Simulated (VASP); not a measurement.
# InP (gw) (Imm2) in VASP: further runs

The runs below take InP (gw) through single point, with PBEsol.

All numbers are computed with VASP 6.6.1; they aren't measurements. Logs are shortened: lines on timing, memory, paths and dates and some standing lists are left out, and cuts for length are marked.

## 1. The cell of the first run

Symmetry: Imm2, No. 44, orthorhombic system. The conventional cell has a = 4.128 Å, b = 4.199 Å, c = 5.938 Å, α = 90.00°, β = 90.00°, γ = 90.00°. In (site symmetry mm2) has 4 P at 2.55 to 2.56 Å within 3.4 Å. Within 3.4 Å of P (site symmetry mm2) lie 4 In at 2.55 to 2.56 Å.

## 2. Single point, PBEsol

Input file INCAR:

```
  ALGO = Normal
  EDIFF = 1E-6
  ENCUT = 500
  GGA = PS
  GGA_COMPAT = F
  ISIF = 2
  ISMEAR = 0
  LASPH = T
  LCHARG = F
  LREAL = F
  LWAVE = F
  NBANDS = 16
  NELM = 120
  PREC = Accurate
  SIGMA = 0.01
```

Input file KPOINTS:

```
k-points
0
Gamma
  4 4 4
```

Input file POSCAR:

```
InP
1.0
   -0.0247883663      2.9440455955      2.9688339618
    2.9440455955     -0.0247883663      2.9688339618
    2.9192572292      2.9192572292      0.0000000000
In P
1 1
Direct
   -0.0013606542     -0.0013606542      0.0013606542
    0.2513606542      0.2513606542      0.2486393458
```

Potentials or basis: VASP PAW PBE potentials, release 64 (In_d, P).

Started as:

```sh
$ cat potpaw_PBE.64/In_d/POTCAR potpaw_PBE.64/P/POTCAR > POTCAR
$ mpirun -np 1 vasp_std > vasp.out
```

OUTCAR:

```text
EDIFF = 1E-6
   ENCUT = 500
   GGA = PS
   ISIF = 2
   ISMEAR = 0
   LASPH = T
   LREAL = F
   NELM = 120
   PREC = Accurate

 ion  position               nearest neighbor table
   1  0.999  0.999  0.001-   2 2.55   2 2.55   2 2.56   2 2.56
   2  0.251  0.251  0.249-   1 2.55   1 2.55   1 2.56   1 2.56

  LATTYP: Found a body centered orthorhombic cell.
 ALAT       =     4.1284531656
 B/A-ratio  =     1.0169826530
 C/A-ratio  =     1.4382306606

  Lattice vectors:

 A1 = (   0.0247883663,  -2.9440455955,  -2.9688339618)
 A2 = (  -0.0247883663,   2.9440455955,  -2.9688339618)
 A3 = (   2.9440455955,  -0.0247883663,   2.9688339618)

Analysis of symmetry for initial positions (statically):
=====================================================================
 Subroutine PRICEL returns:
 Original cell was already a primitive cell.

 Routine SETGRP: Setting up the symmetry group for a
 body centered orthorhombic supercell.

 Subroutine GETGRP returns: Found  4 space group operations
 (whereof  4 operations were pure point group operations)
 out of a pool of  8 trial point group operations.

The static configuration has the point symmetry C_2v.

Analysis of symmetry for dynamics (positions and initial velocities):
=====================================================================
 Subroutine PRICEL returns:
 Original cell was already a primitive cell.

 Routine SETGRP: Setting up the symmetry group for a
 body centered orthorhombic supercell.

 Subroutine GETGRP returns: Found  4 space group operations
 (whereof  4 operations were pure point group operations)
 out of a pool of  8 trial point group operations.

The dynamic configuration has the point symmetry C_2v.

 Subroutine INISYM returns: Found  4 space group operations
 (whereof  4 operations are pure point group operations),
 and found     1 'primitive' translations

----------------------------------------------------------------------------------------

                                     Primitive cell

  volume of cell :      51.4605

  direct lattice vectors                    reciprocal lattice vectors
    -0.024788366  2.944045596  2.968833962    -0.168416290  0.168416290  0.168416290
     2.944045596 -0.024788366  2.968833962     0.168416290 -0.168416290  0.168416290
     2.919257229  2.919257229  0.000000000     0.171276445  0.171276445 -0.168416290

  length of vectors
     4.181147453  4.181147453  4.128453166     0.291705570  0.291705570  0.295017436

  position of ions in fractional coordinates (direct lattice)
     0.998639346  0.998639346  0.001360654
     0.251360654  0.251360654  0.248639346

  ion indices of the primitive-cell ions
   primitive index   ion index
                 1           1
                 2           2

----------------------------------------------------------------------------------------

 KPOINTS: k-points

Automatic generation of k-mesh.
 Grid dimensions read from file:
 generate k-points for:    4    4    4

 Generating k-lattice:

  Cartesian coordinates                     Fractional coordinates (reciprocal lattice)
    -0.042104072  0.042104072  0.042104072     0.250000000  0.000000000  0.000000000
     0.042104072 -0.042104072  0.042104072     0.000000000  0.250000000  0.000000000
     0.042819111  0.042819111 -0.042104072    -0.000000000 -0.000000000  0.250000000

  Length of vectors
     0.072926393  0.072926393  0.073754359

  Shift w.r.t. Gamma in fractional coordinates (k-lattice)
     0.000000000  0.000000000  0.000000000

 Subroutine IBZKPT returns following result:
 ===========================================

 Found     18 irreducible k-points:

 Following reciprocal coordinates:
            Coordinates               Weight
  0.000000  0.000000  0.000000      1.000000
  0.250000  0.000000  0.000000      4.000000
  0.500000  0.000000  0.000000      2.000000
  0.250000  0.250000  0.000000      2.000000
  0.500000  0.250000  0.000000      4.000000
 -0.250000  0.250000  0.000000      2.000000
[... 10 lines left out ...]
  0.250000  0.250000  0.500000      2.000000
 -0.250000  0.250000  0.500000      2.000000
   k-points           NKPTS =     18   k-points in BZ     NKDIM =     18   number of bands    NBANDS=     16
   number of dos      NEDOS =    301   number of ions     NIONS =      2
   total plane-waves  NPLWV =  27000
   dimension x,y,z NGX =    30 NGY =   30 NGZ =   30
   dimension x,y,z NGXF=    60 NGYF=   60 NGZF=   60
   ions per type =               1   1
   NGX,Y,Z   is equivalent  to a cutoff of  11.93, 11.93, 12.08 a.u.
   NGXF,Y,Z  is equivalent  to a cutoff of  23.86, 23.86, 24.16 a.u.
 SYSTEM =  unknown system
   PREC   = accura    normal or accurate (medium, high low for compatibility)
   ISTART =      0    job   : 0-new  1-cont  2-samecut
   ICHARG =      2    charge: 1-file 2-atom 10-const
   ISPIN  =      1    spin polarized calculation?
   LNONCOLLINEAR =      F non collinear calculations
   LSORBIT =      F    spin-orbit coupling
   LASPH  =      T    aspherical Exc in radial PAW
   ENCUT  =  500.0 eV  36.75 Ry    6.06 a.u.   7.62  7.62  7.53*2*pi/ulx,y,z
   NELM   =    120;   NELMIN=  2; NELMDL= -5     # of ELM steps
   EDIFF  = 0.1E-05   stopping-criterion for ELM
   LREAL  =      F    real-space projection
   EDIFFG = 0.1E-04   stopping-criterion for IOM
   NSW    =      0    number of steps for IOM
   IBRION =     -1    ionic relax: 0-MD 1-quasi-New 2-CG
   NFREE  =      0    steps in history (QN), initial steepest desc. (CG)
   ISIF   =      2    stress and relaxation
   ISYM   =      2    0-nonsym 1-usesym 2-fastsym
   POTIM  = 0.5000    time-step for ionic-motion
   TEBEG  =    0.0;   TEEND  =   0.0 temperature during run
   PSTRESS=    0.0 pullay stress
   NELECT =      18.0000    total number of electrons
   NUPDOWN=      -1.0000    fix difference up-down
   EMIN   =  10.00;   EMAX   =-10.00  energy-range for DOS
   EFERMI =   0.00;   METHOD = LEGACY
   ISMEAR =     0;   SIGMA  =   0.01  broadening in eV -4-tet -1-fermi 0-gaus
   EFERMI_NEDOS =   21; number of points for ismear=-14 and -15
   IALGO  =     38    algorithm
   IMIX   =      4    mixing-type and parameters
     AMIX     =   0.40;   BMIX     =  1.00
     AMIX_MAG =   1.60;   BMIX_MAG =  1.00
  volume/ion in A,a.u.               =      25.73       173.64
  Fermi-wavevector in a.u.,A,eV,Ry     =   1.153473  2.179749 18.102565  1.330501
  Thomas-Fermi vector in A             =   2.290117
   LORBIT       =      0    0 simple, 1 ext, 2 COOP (PROOUT), +10 PAW based schemes
   GGA     = PS    functional components
   LHFCALC =     F    Hartree Fock is set to
   AEXX    =    0.0000 exact exchange contribution
   IVDW    =     0    specifies the selected vdW correction
   LEPSILON=     F    determine dielectric tensor
   LRPA    =     F    only Hartree local field effects (RPA)
 non-spin polarized calculation
 Gauss-broadening in eV      SIGMA  =   0.01
  energy-cutoff  :      500.00
  volume of cell :       51.46
 maximum number of plane-waves:      1317
   NGX = 15   NGY = 15   NGZ = 15

 number of electron      17.9999998 magnetization

 Free energy of the ion-electron system (eV)
  ---------------------------------------------------
  ext. energy  EPLUGINS =         0.00000000
  ---------------------------------------------------
  free energy    TOTEN  =        -9.03583351 eV

  energy without entropy =       -9.03583351  energy(sigma->0) =       -9.03583351

 E-fermi :   5.0519     XC(G=0):  -9.3643

 val. band max:        4.9678825812   @ k =   0.0000   0.0000   0.0000
 cond. band min:       5.3733277449   @ k =   0.0000   0.0000   0.0000
 fundamental gap:      0.4054451637
 Fermi energy:         5.0519384721

 k-point     1 :       0.0000    0.0000    0.0000
  band No.  band energies     occupation
      1      -9.2603      2.00000
      2      -9.2569      2.00000
      3      -9.2560      2.00000
      4      -9.1169      2.00000
      5      -9.1160      2.00000
      6      -6.5040      2.00000
[... 8 lines left out ...]
     15      14.1998      0.00000
     16      14.3349      0.00000

 k-point     2 :       0.2500    0.0000    0.0000
  band No.  band energies     occupation
      1      -9.3120      2.00000
      2      -9.2376      2.00000
      3      -9.2358      2.00000
      4      -9.1144      2.00000
      5      -9.1136      2.00000
      6      -5.8538      2.00000
[... 8 lines left out ...]
     15      13.4744      0.00000
     16      13.8009      0.00000

 k-point     3 :       0.5000    0.0000    0.0000
  band No.  band energies     occupation
      1      -9.3623      2.00000
      2      -9.2234      2.00000
      3      -9.2214      2.00000
      4      -9.1045      2.00000
      5      -9.1038      2.00000
      6      -4.8506      2.00000
[... 8 lines left out ...]
     15      15.3329      0.00000
     16      15.4932      0.00000

 k-point     4 :       0.2500    0.2500    0.0000
  band No.  band energies     occupation
      1      -9.3529      2.00000
      2      -9.2106      2.00000
      3      -9.2074      2.00000
      4      -9.1370      2.00000
      5      -9.1010      2.00000
      6      -5.6342      2.00000
[... 8 lines left out ...]
     15      14.8695      0.00000
     16      16.6343      0.00000
[... 210 lines left out ...]
 k-point    16 :       0.5000   -0.0000    0.5000
  band No.  band energies     occupation
      1      -9.4292      2.00000
      2      -9.1656      2.00000
      3      -9.1605      2.00000
      4      -9.1592      2.00000
      5      -9.0825      2.00000
      6      -4.1675      2.00000
[... 8 lines left out ...]
     15      15.6170      0.00000
     16      16.5764      0.00000

 k-point    17 :       0.2500    0.2500    0.5000
  band No.  band energies     occupation
      1      -9.3648      2.00000
      2      -9.2160      2.00000
      3      -9.2048      2.00000
      4      -9.1204      2.00000
      5      -9.1081      2.00000
      6      -4.9146      2.00000
[... 8 lines left out ...]
     15      15.2930      0.00000
     16      16.6734      0.00000

 k-point    18 :      -0.2500    0.2500    0.5000
  band No.  band energies     occupation
      1      -9.3971      2.00000
      2      -9.2022      2.00000
      3      -9.1678      2.00000
      4      -9.1372      2.00000
      5      -9.1005      2.00000
      6      -4.0947      2.00000
[... 8 lines left out ...]
     15      16.1009      0.00000
     16      16.7480      0.00000

------------------------ aborting loop because EDIFF is reached ----------------------------------------

  FORCE on cell =-STRESS in cart. coord.  units (eV):
  Direction    XX          YY          ZZ          XY          YZ          ZX
  --------------------------------------------------------------------------------------
  -------------------------------------------------------------------------------------
  Total       -0.1859837     -0.1859837     -0.3076705      0.2294115      0.0000000      0.0000000
  in kB       -5.7904356     -5.7904356     -9.5790464      7.1425213      0.0000000      0.0000000
  external PRESSURE =      -7.0533059 kB  Pullay stress =       0.0000000 kB

 VOLUME and BASIS-vectors are now :
 -----------------------------------------------------------------------------
  energy-cutoff  :      500.00
  volume of cell :       51.46
      direct lattice vectors                 reciprocal lattice vectors
    -0.024788366  2.944045596  2.968833962    -0.168416290  0.168416290  0.168416290
     2.944045596 -0.024788366  2.968833962     0.168416290 -0.168416290  0.168416290
     2.919257229  2.919257229  0.000000000     0.171276445  0.171276445 -0.168416290

 POSITION                                       TOTAL-FORCE (eV/Angst)
 -----------------------------------------------------------------------------------
      2.91926      2.91926      5.92959         0.000000      0.000000      0.003924
      1.45963      1.45963      1.49250        -0.000000     -0.000000     -0.003924
 -----------------------------------------------------------------------------------
    total drift:                                0.000000      0.000000     -0.000303

  FREE ENERGIE OF THE ION-ELECTRON SYSTEM (eV)
  ---------------------------------------------------
  free  energy   TOTEN  =        -9.0358335051 eV

  energy  without entropy=       -9.0358335051  energy(sigma->0) =       -9.03583351
```

Run time: 13 s. Hardware: 1 thread of Intel Xeon Platinum 8488C (Sapphire Rapids), shared host; peak memory 0.16 GiB.

Results:

| Quantity | Value |
| --- | --- |
| Free energy | -9.0358 eV |
| Pressure | -0.7 GPa |
| Largest force | 0.004 eV/Å |
| Band gap on the k mesh | 0.41 eV, direct |

Forces on the atoms (eV/Å):
```
In   0.000  0.000  0.004
P    0.000  0.000 -0.004
```

Stress tensor (GPa, compression positive):
```
-0.58  0.71  0.00
 0.71 -0.58  0.00
 0.00  0.00 -0.96
```

Caveat: the k points lie up to 0.46 Å⁻¹ apart; the PAW data sets were made with another functional, which shifts forces and pressure a little; spin-orbit coupling is left out, which moves the levels of the heavy elements.

## 3. Single point, PBEsol

Input file INCAR:

```
SYSTEM = InP
  PREC = Accurate
  ENCUT = 500
  EDIFF = 1E-6
  ISMEAR = 0
  SIGMA = 0.01
  LREAL = .False.
  LASPH = .True.
  NELM = 120
  ALGO = Normal
  ISIF = 2
  LWAVE = .False.
  LCHARG = .False.
  GGA = PS
  NBANDS = 16
  GGA_COMPAT = .False.
```

Input file KPOINTS:

```
Automatic mesh
0
Gamma
  4 4 4
  0 0 0
```

POSCAR is that of step 2.

Potentials or basis: VASP PAW PBE potentials, release 64 (In_d, P).

Started as:

```sh
$ cat potpaw_PBE.64/In_d/POTCAR potpaw_PBE.64/P/POTCAR > POTCAR
$ mpirun -np 1 vasp_std > vasp.out
```

It took 10 s on 1 thread of Intel Xeon Platinum 8488C (Sapphire Rapids), shared host; peak memory 0.16 GiB.

It converged, with:

* Free energy: -9.0358 eV
* Pressure: -0.7 GPa
* Largest force: 0.004 eV/Å
* Band gap on the k mesh: 0.41 eV, direct

Forces in eV/Å, atoms in the order of the input:
```
In   0.000  0.000  0.004
P    0.000  0.000 -0.004
```

Stress tensor (GPa, compression positive):
```
-0.58  0.71  0.00
 0.71 -0.58  0.00
 0.00  0.00 -0.96
```

Levels at points of the mesh, in eV from the valence-band top:
```tsv
k point	band 7	band 8	band 9	band 10	band 11	band 12
(0.00, 0.00, 0.00)	-0.11	-0.10	0.00	0.41	3.82	3.93
(0.50, 0.00, 0.00)	-5.80	-1.05	-0.94	1.32	4.63	4.72
(0.50, 0.50, 0.00)	-5.85	-2.41	-2.24	1.57	2.16	8.83
(0.00, 0.00, 0.50)	-5.76	-1.06	-1.06	1.19	4.58	4.61
(0.50, 0.00, 0.50)	-5.80	-2.38	-2.37	1.55	2.05	8.86
```

Caveat: the k points lie up to 0.46 Å⁻¹ apart; the PAW data sets were made with another functional, which shifts forces and pressure a little; spin-orbit coupling is left out, which moves the levels of the heavy elements.
